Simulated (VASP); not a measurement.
# BiW (rocksalt type) (Fm-3m) in VASP: notebook, part 2 of 2

VASP 6.6.1. The steps go on from the part before.

**3. Single point, PBE**

File INCAR:

```
PREC = Accurate
ENCUT = 520
EDIFF = 1E-6
ISMEAR = -1
SIGMA = 0.1
LREAL = F
LASPH = T
NELM = 60
ALGO = Normal
ISIF = 2
LWAVE = F
LCHARG = F
GGA = PE
NBANDS = 22
```

File KPOINTS:

```
regular mesh
0
Gamma
  12 12 12
```

File POSCAR:

```
BiW
1.0
    0.0000000000      2.6659866408      2.6659866408
    2.6659866408      0.0000000000      2.6659866408
    2.6659866408      2.6659866408      0.0000000000
W Bi
1 1
Direct
    0.0000000000      0.0000000000      0.0000000000
    0.5000000000      0.5000000000      0.5000000000
```

Potentials or basis: VASP PAW PBE potentials, release 64 (W_sv, Bi_d).

Run with:

```bash
$ cat potpaw_PBE.64/W_sv/POTCAR potpaw_PBE.64/Bi_d/POTCAR > POTCAR
$ mpirun -np 1 vasp_std > vasp.out
```

It took 36 s on 1 thread of Intel Xeon Platinum 8259CL at 2.50GHz (Skylake/Cascade Lake), shared host; peak memory 0.2 GiB.

It converged, with:

| Item | Value |
| --- | --- |
| Free energy | -12.2983 eV |
| Pressure | 38.4 GPa |
| Band gap on the k mesh | zero (an odd number of electrons rules out a gap without spin polarisation) |

Levels at points of the mesh, in eV from the Fermi level:
```
           k point  band 12  band 13  band 14  band 15  band 16  band 17  band 18  band 19
(0.00, 0.00, 0.00)    -1.61    -1.61    -0.58    -0.58     1.63     1.63     1.63     5.57
(0.50, 0.00, 0.00)    -4.37    -4.37    -0.13    -0.13     0.29     3.72     7.03     7.03
(0.50, 0.50, 0.00)    -3.23    -1.63    -1.63     0.24     0.73     0.73     1.07     4.27
```

Caveat: the cell stands under pressure; spin-orbit coupling is left out, which moves the levels of the heavy elements.

**4. Relaxation of cell and atoms, PBE, target pressure 38 GPa, at which the enthalpy is minimised**

File INCAR:

```
SYSTEM = BiW
ALGO = Normal ; EDIFF = 1E-6
EDIFFG = -0.005 ; ENCUT = 600
GGA = PE ; IBRION = 2
ISIF = 3 ; ISMEAR = -1
LASPH = .True. ; LCHARG = .False.
LREAL = .False. ; LWAVE = .False.
NELM = 60 ; NSW = 60
PREC = Accurate ; PSTRESS = 380.0
SIGMA = 0.1
```

File KPOINTS:

```
k-points
0
Gamma
  12 12 12
  0 0 0
```

File POSCAR:

```
BiW
1.0
    0.0000000000      2.6647847863      2.6647847863
    2.6647847863      0.0000000000      2.6647847863
    2.6647847863      2.6647847863      0.0000000000
W Bi
1 1
Direct
    0.0000000000      0.0000000000      0.0000000000
    0.5000000000      0.5000000000      0.5000000000
```

Potentials or basis: VASP PAW PBE potentials, release 64 (W_sv, Bi_d).

Run with:

```bash
$ cat potpaw_PBE.64/W_sv/POTCAR potpaw_PBE.64/Bi_d/POTCAR > POTCAR
$ mpirun -np 1 vasp_std > vasp.out
```

OUTCAR:

```text
SYSTEM = BiW
   EDIFF = 1E-6
   EDIFFG = -0.005
   ENCUT = 600
   GGA = PE
   IBRION = 2
   ISIF = 3
   ISMEAR = -1
   LASPH = .True.
   LREAL = .False.
   NELM = 60
   NSW = 60
   PREC = Accurate
   PSTRESS = 380.0

 ion  position               nearest neighbor table
   1  0.000  0.000  0.000-   2 2.66   2 2.66   2 2.66   2 2.66   2 2.66   2 2.66
   2  0.500  0.500  0.500-   1 2.66   1 2.66   1 2.66   1 2.66   1 2.66   1 2.66

  LATTYP: Found a face centered cubic cell.
 ALAT       =     5.3295695726

  Lattice vectors:

 A1 = (   0.0000000000,   2.6647847863,   2.6647847863)
 A2 = (   2.6647847863,   0.0000000000,   2.6647847863)
 A3 = (   2.6647847863,   2.6647847863,   0.0000000000)

Analysis of symmetry for initial positions (statically):
=====================================================================
 Subroutine PRICEL returns:
 Original cell was already a primitive cell.

 Routine SETGRP: Setting up the symmetry group for a
 face centered cubic supercell.

 Subroutine GETGRP returns: Found 48 space group operations
 (whereof 48 operations were pure point group operations)
 out of a pool of 48 trial point group operations.

[... 163 lines left out ...]

------------------------ aborting loop because EDIFF is reached ----------------------------------------

  FORCE on cell =-STRESS in cart. coord.  units (eV):
  Direction    XX          YY          ZZ          XY          YZ          ZX
  --------------------------------------------------------------------------------------
  -------------------------------------------------------------------------------------
  Total        9.1547396      9.1547396      9.1547396      0.0000000     -0.0000000      0.0000000
  in kB      387.5610824    387.5610824    387.5610824      0.0000000     -0.0000000      0.0000000
  external PRESSURE =       7.5610824 kB  Pullay stress =     380.0000000 kB
[... 63 lines left out ...]
--------------------------------------- Ionic step        3  -------------------------------------------

 number of electron      29.0000005 magnetization

 Free energy of the ion-electron system (eV)
  ---------------------------------------------------
  ext. energy  EPLUGINS =         0.00000000
  ---------------------------------------------------
  free energy    TOTEN  =       -12.31202478 eV

  energy without entropy =      -12.21703472  energy(sigma->0) =      -12.26452975

 E-fermi :  12.2463     XC(G=0): -12.6210

 val. band max:       12.2425276649   @ k =   0.3333   0.3333   0.0000
 cond. band min:      12.2464737324   @ k =  -0.3333   0.1667   0.0000
 fundamental gap:      0.0039460675
 Fermi energy:        12.2463157326

 k-point     1 :       0.0000    0.0000    0.0000
  band No.  band energies     occupation
      1     -61.7269      2.00000
      2     -26.0833      2.00000
      3     -26.0833      2.00000
      4     -26.0833      2.00000
      5     -11.2873      2.00000
      6     -11.2873      2.00000
[... 481 lines left out ...]
      5     -11.1895      2.00000
      6     -11.1461      2.00000
[... 10 lines left out ...]
     17      16.0543      0.00000
     18      17.5035      0.00000

 [... further k-points ...]
[... 5 lines left out ...]
  --------------------------------------------------------------------------------------
  -------------------------------------------------------------------------------------
  Total        9.0081897      9.0081897      9.0081897     -0.0000000      0.0000000      0.0000000
  in kB      380.2830295    380.2830295    380.2830295     -0.0000000      0.0000000      0.0000000
  external PRESSURE =       0.2830295 kB  Pullay stress =     380.0000000 kB
[... 21 lines left out ...]
  energy  without entropy=      -12.2170347221  energy(sigma->0) =      -12.26452975

  enthalpy is  TOTEN    =        -3.3105395033 eV   P V=        9.0014852744

 reached required accuracy - stopping structural energy minimisation
```

CONTCAR:

```text
BiW
   1.00000000000000
     0.0000000000000000    2.6672909319714089    2.6672909319714089
     2.6672909319714089   -0.0000000000000000    2.6672909319714089
     2.6672909319714089    2.6672909319714089    0.0000000000000000
  W               Bi
     1     1
Direct
     0.0000000000000000    0.0000000000000000    0.0000000000000000
     0.5000000000000000    0.5000000000000000    0.5000000000000000

  0.00000000E+00  0.00000000E+00  0.00000000E+00
  0.00000000E+00  0.00000000E+00  0.00000000E+00
```

Wall time 97 s (1 thread of Intel Xeon Platinum 8259CL at 2.50GHz (Skylake/Cascade Lake), shared host); peak memory 0.22 GiB.

What came out:

```yaml
Free_energy: -12.3120 eV
Relaxed_volume: 18.98 Å³/atom
Relaxed_cell: a = 3.772 Å, b = 3.772 Å, c = 3.772 Å, α = 60.00°, β = 60.00°, γ = 60.00°
Space_group_after_relaxing_to_0.1_Å: Fm-3m (No. 225)
Energy_change_on_relaxing_the_run_minimises_the_enthalpy: -12.8 meV/atom
Ionic_steps: 3
Pressure_after_relaxing: 38.0 GPa
Band_gap_on_the_k_mesh: zero (an odd number of electrons rules out a gap without spin polarisation)
```

The path:
| step | energy change (eV) | largest force (eV/Å) | pressure (GPa) | volume (Å³) |
| --- | --- | --- | --- | --- |
| 1 | 0.0000 | 0.0000 | 38.76 | 37.85 |
| 2 | -0.1135 | 0.0000 | 35.28 | 38.34 |
| 3 | -0.0256 | 0.0000 | 38.03 | 37.95 |

Final structure:
```yaml
crystal:
  lattice:
    - [0.00000, 2.66729, 2.66729]
    - [2.66729, 0.00000, 2.66729]
    - [2.66729, 2.66729, 0.00000]
  atoms:
    - { symbol: W, position: [0.00000, 0.00000, 0.00000] }
    - { symbol: Bi, position: [0.50000, 0.50000, 0.50000] }
```

Caveat: the cell is relaxed towards a set pressure, so the run minimises the enthalpy, not the energy; spin-orbit coupling is left out, which moves the levels of the heavy elements.

**5. Relaxation of cell and atoms, PBE, target pressure 38 GPa, at which the enthalpy is minimised**

File INCAR:

```
PREC = Accurate
ENCUT = 600
EDIFF = 1E-6
ISMEAR = -1
SIGMA = 0.1
LREAL = F
LASPH = T
NELM = 100
ALGO = Normal
ISIF = 3
LWAVE = F
LCHARG = F
GGA = PE
IBRION = 2
NSW = 32
EDIFFG = -0.005
PSTRESS = 380.0
```

File KPOINTS:

```
Automatic mesh
0
Gamma
  12 12 12
```

File POSCAR:

```
BiW
1.0
    0.0000000000      2.6661557203      2.6661557203
    2.6661557203      0.0000000000      2.6661557203
    2.6661557203      2.6661557203      0.0000000000
W Bi
1 1
Direct
    0.0000000000      0.0000000000      0.0000000000
    0.5000000000      0.5000000000      0.5000000000
```

Run with:

```bash
$ cat potpaw_PBE.64/W_sv/POTCAR potpaw_PBE.64/Bi_d/POTCAR > POTCAR
$ mpirun -np 1 vasp_std > vasp.out
```

Wall time 95 s (1 thread of Intel Xeon Platinum 8259CL at 2.50GHz (Skylake/Cascade Lake), shared host); peak memory 0.22 GiB.

It converged, with:

| Quantity | Value |
| --- | --- |
| Free energy | -12.3117 eV |
| Relaxed volume | 18.98 Å³/atom |
| Relaxed cell | a = 3.772 Å, b = 3.772 Å, c = 3.772 Å, α = 60.00°, β = 60.00°, γ = 60.00° |
| Space group after relaxing (to 0.1 Å) | Fm-3m (No. 225) |
| Energy change on relaxing (the run minimises the enthalpy) | -5.6 meV/atom |
| Ionic steps | 3 |
| Pressure after relaxing | 38.0 GPa |
| Band gap on the k mesh | zero (an odd number of electrons rules out a gap without spin polarisation) |

Step by step:
```tsv
step	energy change (eV)	largest force (eV/Å)	pressure (GPa)	volume (Å³)
1	0.0000	0.0000	38.34	37.90
2	-0.0515	0.0000	36.77	38.12
3	-0.0112	0.0000	38.02	37.95
```

Final structure:
```cif
data_structure
_symmetry_space_group_name_H-M 'P 1'
_symmetry_Int_Tables_number 1
_cell_length_a 3.7721
_cell_length_b 3.7721
_cell_length_c 3.7721
_cell_angle_alpha 60.000
_cell_angle_beta 60.000
_cell_angle_gamma 60.000
_cell_volume 37.95
loop_
_atom_site_label
_atom_site_type_symbol
_atom_site_fract_x
_atom_site_fract_y
_atom_site_fract_z
_atom_site_occupancy
W1 W 0.00000 0.00000 0.00000 1
Bi1 Bi 0.50000 0.50000 0.50000 1
```

Levels at points of the mesh, in eV from the Fermi level:
```
           k point  band 13  band 14  band 15  band 16  band 17  band 18
(0.00, 0.00, 0.00)    -1.60    -0.58    -0.58     1.63     1.63     1.63
(0.50, 0.00, 0.00)    -4.37    -0.13    -0.13     0.29     3.71     7.02
(0.50, 0.50, 0.00)    -1.63    -1.63     0.23     0.73     0.73     1.07
```

Caveat: the cell is relaxed towards a set pressure, so the run minimises the enthalpy, not the energy; spin-orbit coupling is left out, which moves the levels of the heavy elements.

**6. The runs side by side**

| task | cell | cutoff (eV) | gap on the mesh (eV) | pressure (GPa) |
| --- | --- | --- | --- | --- |
| single point | a = 3.771 Å, angles 60.0°, 2 atoms | 520 | none | 38.3 |
| single point | a = 3.770 Å, angles 60.0°, 2 atoms | 520 | none | 38.4 |
| relaxation of cell and atoms | relaxed to 38 GPa from a = 3.769 Å, angles 60.0°, 2 atoms | 600 | none | 38.0 |
| relaxation of cell and atoms | relaxed to 38 GPa from a = 3.771 Å, angles 60.0°, 2 atoms | 600 | none | 38.0 |

Alike in all rows: level PBE; potentials or basis VASP PAW PBE potentials, release 64 (W_sv, Bi_d); no spin polarisation; k mesh 12 × 12 × 12; smearing fermi-dirac 0.1 eV.

Caveats: spin-orbit coupling is left out, which moves the levels of the heavy elements; the cell stands under pressure (at least some runs); the cell is relaxed towards a set pressure, so the run minimises the enthalpy, not the energy (at least some runs).

Total energies depend on the potentials used, so only differences within one code and one set of settings carry meaning.
